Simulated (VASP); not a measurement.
# GeSe5 (P-4m2) in VASP: single point with PBE

Aim: the single point of GeSe5 with PBE.

All numbers are computed with VASP 6.6.1; they aren't measurements. Logs are shortened: lines on timing, memory, paths and dates and some standing lists are left out, and cuts for length are marked.

## 1. The cell of the first run

The structure is tetragonal, space group P-4m2 (No. 115). The conventional cell has a = 3.834 Å, b = 3.834 Å, c = 10.774 Å, α = 90.00°, β = 90.00°, γ = 90.00°. Within 3.2 Å of Ge (site symmetry -4m2) lie 4 Se at 2.45 Å. Within 3.3 Å of Se (site symmetry 2mm) lie 2 Ge at 2.45 Å and 2 Se at 3.27 Å. Se (site symmetry 2mm) has 7 Se at 2.42 to 3.27 Å within 3.3 Å. Within 3.9 Å of Se (site symmetry -4m2) lie 12 Se at 2.97 to 3.83 Å.

## 2. Single point, PBE

INCAR reads:

```
SYSTEM = GeSe5
ALGO     = Normal         ! electronic algorithm
EDIFF    = 1E-6           ! SCF threshold, eV
ENCUT    = 500            ! plane-wave cutoff, eV
GGA      = PE             ! functional
GGA_COMPAT= .FALSE.      
ISIF     = 2              ! what is computed and relaxed
ISMEAR   = 0              ! smearing method
LASPH    = .TRUE.         ! aspherical terms in the spheres
LCHARG   = .FALSE.        ! write CHGCAR
LREAL    = .FALSE.        ! projectors in reciprocal space
LWAVE    = .FALSE.        ! write WAVECAR
NBANDS   = 31             ! bands
NELM     = 120            ! most SCF steps
PREC     = Accurate       ! precision mode
SIGMA    = 0.2            ! smearing width, eV
```

KPOINTS reads:

```
k-points
0
G
  4 4 2
  0 0 0
```

POSCAR reads:

```
GeSe5
1.0
    3.8336517944      0.0000000000      0.0000000000
    0.0000000000      3.8336517944      0.0000000000
    0.0000000000      0.0000000000     10.7740808815
Ge Se
1 5
Direct
    0.0000000000      0.0000000000      0.0000000000
    0.5000000000      0.0000000000      0.8581022745
    0.0000000000      0.5000000000      0.1418977255
    0.0000000000      0.0000000000      0.3876695121
    0.0000000000      0.0000000000      0.6123304879
    0.5000000000      0.5000000000      0.5000000000
```

Potentials or basis: VASP PAW PBE potentials, release 64 (Ge_d, Se).

Launch:

```console
$ cat potpaw_PBE.64/Ge_d/POTCAR potpaw_PBE.64/Se/POTCAR > POTCAR
$ mpirun -np 1 vasp_std > vasp.out
```

OUTCAR:

```text
SYSTEM = GeSe5
   EDIFF = 1E-6
   ENCUT = 500
   GGA = PE
   ISIF = 2
   ISMEAR = 0
   LASPH = .TRUE.
   LREAL = .FALSE.
   NELM = 120
   PREC = Accurate

 ion  position               nearest neighbor table
   1  0.000  0.000  0.000-   2 2.45   3 2.45   3 2.45   2 2.45
   2  0.500  0.000  0.858-   1 2.45   1 2.45
   3  0.000  0.500  0.142-   1 2.45   1 2.45
   4  0.000  0.000  0.388-   5 2.42
   5  0.000  0.000  0.612-   4 2.42
   6  0.500  0.500  0.500-

  LATTYP: Found a simple tetragonal cell.
 ALAT       =     3.8336517944
 C/A-ratio  =     2.8103963164

  Lattice vectors:

 A1 = (   3.8336517944,   0.0000000000,   0.0000000000)
 A2 = (   0.0000000000,   3.8336517944,   0.0000000000)
 A3 = (   0.0000000000,   0.0000000000,  10.7740808815)

Analysis of symmetry for initial positions (statically):
=====================================================================
 Subroutine PRICEL returns:
 Original cell was already a primitive cell.

 Routine SETGRP: Setting up the symmetry group for a
 simple tetragonal supercell.

 Subroutine GETGRP returns: Found  8 space group operations
 (whereof  8 operations were pure point group operations)
 out of a pool of 16 trial point group operations.

The static configuration has the point symmetry D_2d.

Analysis of symmetry for dynamics (positions and initial velocities):
=====================================================================
 Subroutine PRICEL returns:
 Original cell was already a primitive cell.

 Routine SETGRP: Setting up the symmetry group for a
 simple tetragonal supercell.

 Subroutine GETGRP returns: Found  8 space group operations
 (whereof  8 operations were pure point group operations)
 out of a pool of 16 trial point group operations.

The dynamic configuration has the point symmetry D_2d.

 Subroutine INISYM returns: Found  8 space group operations
 (whereof  8 operations are pure point group operations),
 and found     1 'primitive' translations

----------------------------------------------------------------------------------------

                                     Primitive cell

  volume of cell :     158.3454

  direct lattice vectors                    reciprocal lattice vectors
     3.833651794  0.000000000  0.000000000     0.260847895  0.000000000  0.000000000
     0.000000000  3.833651794  0.000000000     0.000000000  0.260847895  0.000000000
     0.000000000  0.000000000 10.774080881     0.000000000  0.000000000  0.092815342

  length of vectors
     3.833651794  3.833651794 10.774080881     0.260847895  0.260847895  0.092815342

  position of ions in fractional coordinates (direct lattice)
     0.000000000  0.000000000  0.000000000
     0.500000000  0.000000000  0.858102274
     0.000000000  0.500000000  0.141897726
     0.000000000  0.000000000  0.387669512
     0.000000000  0.000000000  0.612330488
     0.500000000  0.500000000  0.500000000

  ion indices of the primitive-cell ions
   primitive index   ion index
                 1           1
                 2           2
                 3           3
                 4           4
                 5           5
                 6           6

----------------------------------------------------------------------------------------

 KPOINTS: k-points

Automatic generation of k-mesh.
 Grid dimensions read from file:
 generate k-points for:    4    4    2

 Generating k-lattice:

  Cartesian coordinates                     Fractional coordinates (reciprocal lattice)
     0.065211974  0.000000000  0.000000000     0.250000000  0.000000000  0.000000000
     0.000000000  0.065211974  0.000000000     0.000000000  0.250000000  0.000000000
     0.000000000  0.000000000  0.046407671     0.000000000  0.000000000  0.500000000

  Length of vectors
     0.065211974  0.065211974  0.046407671

  Shift w.r.t. Gamma in fractional coordinates (k-lattice)
     0.000000000  0.000000000  0.000000000

 Subroutine IBZKPT returns following result:
 ===========================================

 Found     12 irreducible k-points:

 Following reciprocal coordinates:
            Coordinates               Weight
  0.000000  0.000000  0.000000      1.000000
  0.250000  0.000000  0.000000      4.000000
  0.500000  0.000000  0.000000      2.000000
  0.250000  0.250000  0.000000      4.000000
  0.500000  0.250000  0.000000      4.000000
  0.500000  0.500000  0.000000      1.000000
  0.000000  0.000000  0.500000      1.000000
  0.250000  0.000000  0.500000      4.000000
  0.500000  0.000000  0.500000      2.000000
  0.250000  0.250000  0.500000      4.000000
  0.500000  0.250000  0.500000      4.000000
  0.500000  0.500000  0.500000      1.000000
   k-points           NKPTS =     12   k-points in BZ     NKDIM =     12   number of bands    NBANDS=     31
   number of dos      NEDOS =    301   number of ions     NIONS =      6
   total plane-waves  NPLWV =  62720
   dimension x,y,z NGX =    28 NGY =   28 NGZ =   80
   dimension x,y,z NGXF=    56 NGYF=   56 NGZF=  160
   ions per type =               1   5
   NGX,Y,Z   is equivalent  to a cutoff of  12.14, 12.14, 12.34 a.u.
   NGXF,Y,Z  is equivalent  to a cutoff of  24.28, 24.28, 24.69 a.u.
 SYSTEM =  GeSe5
   PREC   = accura    normal or accurate (medium, high low for compatibility)
   ISTART =      0    job   : 0-new  1-cont  2-samecut
   ICHARG =      2    charge: 1-file 2-atom 10-const
   ISPIN  =      1    spin polarized calculation?
   LNONCOLLINEAR =      F non collinear calculations
   LSORBIT =      F    spin-orbit coupling
   LASPH  =      T    aspherical Exc in radial PAW
   ENCUT  =  500.0 eV  36.75 Ry    6.06 a.u.   6.99  6.99 19.64*2*pi/ulx,y,z
   NELM   =    120;   NELMIN=  2; NELMDL= -5     # of ELM steps
   EDIFF  = 0.1E-05   stopping-criterion for ELM
   LREAL  =      F    real-space projection
   EDIFFG = 0.1E-04   stopping-criterion for IOM
   NSW    =      0    number of steps for IOM
   IBRION =     -1    ionic relax: 0-MD 1-quasi-New 2-CG
   NFREE  =      0    steps in history (QN), initial steepest desc. (CG)
   ISIF   =      2    stress and relaxation
   ISYM   =      2    0-nonsym 1-usesym 2-fastsym
   POTIM  = 0.5000    time-step for ionic-motion
   TEBEG  =    0.0;   TEEND  =   0.0 temperature during run
   PSTRESS=    0.0 pullay stress
   NELECT =      44.0000    total number of electrons
   NUPDOWN=      -1.0000    fix difference up-down
   EMIN   =  10.00;   EMAX   =-10.00  energy-range for DOS
   EFERMI =   0.00;   METHOD = LEGACY
   ISMEAR =     0;   SIGMA  =   0.20  broadening in eV -4-tet -1-fermi 0-gaus
   EFERMI_NEDOS =   21; number of points for ismear=-14 and -15
   IALGO  =     38    algorithm
   IMIX   =      4    mixing-type and parameters
     AMIX     =   0.40;   BMIX     =  1.00
     AMIX_MAG =   1.60;   BMIX_MAG =  1.00
  volume/ion in A,a.u.               =      26.39       178.09
  Fermi-wavevector in a.u.,A,eV,Ry     =   1.068293  2.018782 15.527659  1.141251
  Thomas-Fermi vector in A             =   2.203937
   LORBIT       =      0    0 simple, 1 ext, 2 COOP (PROOUT), +10 PAW based schemes
   GGA     = PE    functional components
   LHFCALC =     F    Hartree Fock is set to
   AEXX    =    0.0000 exact exchange contribution
   IVDW    =     0    specifies the selected vdW correction
   LEPSILON=     F    determine dielectric tensor
   LRPA    =     F    only Hartree local field effects (RPA)
 non-spin polarized calculation
 Gauss-broadening in eV      SIGMA  =   0.20
  energy-cutoff  :      500.00
  volume of cell :      158.35
 maximum number of plane-waves:      4044
 NGX is ok and might be reduce to    28

 number of electron      43.9999997 magnetization

 Free energy of the ion-electron system (eV)
  ---------------------------------------------------
  ext. energy  EPLUGINS =         0.00000000
  ---------------------------------------------------
  free energy    TOTEN  =       -20.82659688 eV

  energy without entropy =      -20.73712625  energy(sigma->0) =      -20.78186157

 E-fermi :   3.1200     XC(G=0):  -9.0430

 val. band max:        3.0373451172   @ k =   0.5000   0.5000   0.5000
 cond. band min:       3.1361619196   @ k =   0.2500   0.0000   0.5000
 fundamental gap:      0.0988168024
 Fermi energy:         3.1199596725

 k-point     1 :       0.0000    0.0000    0.0000
  band No.  band energies     occupation
      1     -22.1416      2.00000
      2     -22.1416      2.00000
      3     -22.1399      2.00000
      4     -22.1302      2.00000
      5     -22.1012      2.00000
      6     -12.8248      2.00000
[... 23 lines left out ...]
     30       7.6743      0.00000
     31       8.1234      0.00000

 k-point     2 :       0.2500    0.0000    0.0000
  band No.  band energies     occupation
      1     -22.1465      2.00000
      2     -22.1414      2.00000
      3     -22.1349      2.00000
      4     -22.1284      2.00000
      5     -22.1024      2.00000
      6     -12.3848      2.00000
[... 23 lines left out ...]
     30       8.8315      0.00000
     31       9.3294      0.00000

 k-point     3 :       0.5000    0.0000    0.0000
  band No.  band energies     occupation
      1     -22.1500      2.00000
      2     -22.1412      2.00000
      3     -22.1330      2.00000
      4     -22.1249      2.00000
      5     -22.1035      2.00000
      6     -11.5693      2.00000
[... 23 lines left out ...]
     30       8.4772      0.00000
     31      10.1546      0.00000

 k-point     4 :       0.2500    0.2500    0.0000
  band No.  band energies     occupation
      1     -22.1466      2.00000
      2     -22.1456      2.00000
      3     -22.1288      2.00000
      4     -22.1281      2.00000
      5     -22.1036      2.00000
      6     -11.9996      2.00000
[... 227 lines left out ...]
     30       9.2519      0.00000
     31       9.6952      0.00000

 k-point    11 :       0.5000    0.2500    0.5000
  band No.  band energies     occupation
      1     -22.1497      2.00000
      2     -22.1458      2.00000
      3     -22.1280      2.00000
      4     -22.1233      2.00000
      5     -22.1048      2.00000
      6     -11.3639      2.00000
[... 23 lines left out ...]
     30       8.7934      0.00000
     31      10.2394      0.00000

 k-point    12 :       0.5000    0.5000    0.5000
  band No.  band energies     occupation
      1     -22.1495      2.00000
      2     -22.1495      2.00000
      3     -22.1260      2.00000
      4     -22.1195      2.00000
      5     -22.1061      2.00000
      6     -11.1356      2.00000
[... 23 lines left out ...]
     30       9.8850      0.00000
     31       9.8851      0.00000

------------------------ aborting loop because EDIFF is reached ----------------------------------------

  FORCE on cell =-STRESS in cart. coord.  units (eV):
  Direction    XX          YY          ZZ          XY          YZ          ZX
  --------------------------------------------------------------------------------------
  -------------------------------------------------------------------------------------
  Total        0.0422925      0.0422925      0.1405431      0.0000000      0.0000000     -0.0000000
  in kB        0.4279259      0.4279259      1.4220486      0.0000000      0.0000000     -0.0000000
  external PRESSURE =       0.7593001 kB  Pullay stress =       0.0000000 kB

 VOLUME and BASIS-vectors are now :
 -----------------------------------------------------------------------------
  energy-cutoff  :      500.00
  volume of cell :      158.35
      direct lattice vectors                 reciprocal lattice vectors
     3.833651794  0.000000000  0.000000000     0.260847895  0.000000000  0.000000000
     0.000000000  3.833651794  0.000000000     0.000000000  0.260847895  0.000000000
     0.000000000  0.000000000 10.774080881     0.000000000  0.000000000  0.092815342

 POSITION                                       TOTAL-FORCE (eV/Angst)
 -----------------------------------------------------------------------------------
      0.00000      0.00000      0.00000        -0.000000      0.000000     -0.000000
      1.91683      0.00000      9.24526         0.000000      0.000000     -0.018436
      0.00000      1.91683      1.52882         0.000000      0.000000      0.018436
      0.00000      0.00000      4.17678         0.000000      0.000000      0.049732
      0.00000      0.00000      6.59730         0.000000      0.000000     -0.049732
      1.91683      1.91683      5.38704         0.000000     -0.000000     -0.000000
 -----------------------------------------------------------------------------------
    total drift:                               -0.000000     -0.000000     -0.000000

  FREE ENERGIE OF THE ION-ELECTRON SYSTEM (eV)
  ---------------------------------------------------
  free  energy   TOTEN  =       -20.8265968795 eV

  energy  without entropy=      -20.7371262507  energy(sigma->0) =      -20.78186157
```

It took 52 s on 1 thread of Intel Xeon (Emerald Rapids), shared host; peak memory 0.25 GiB.

What came out:

```
Free energy            : -20.8266 eV
Pressure               : 0.1 GPa
Largest force          : 0.050 eV/Å
Band gap on the k mesh : zero (bands 22 and 23 overlap by 0.39 eV)
```

Forces in eV/Å, atoms in the order of the input:
```
Ge   0.000  0.000  0.000
Se   0.000  0.000 -0.018
Se   0.000  0.000  0.018
Se   0.000  0.000  0.050
Se   0.000  0.000 -0.050
Se   0.000  0.000  0.000
```

Stress tensor (GPa, compression positive):
```
0.04 0.00 0.00
0.00 0.04 0.00
0.00 0.00 0.14
```

Caveat: the k points lie up to 0.41 Å⁻¹ apart.

The gap in the log of VASP goes by the Fermi energy; the results here count the filled bands.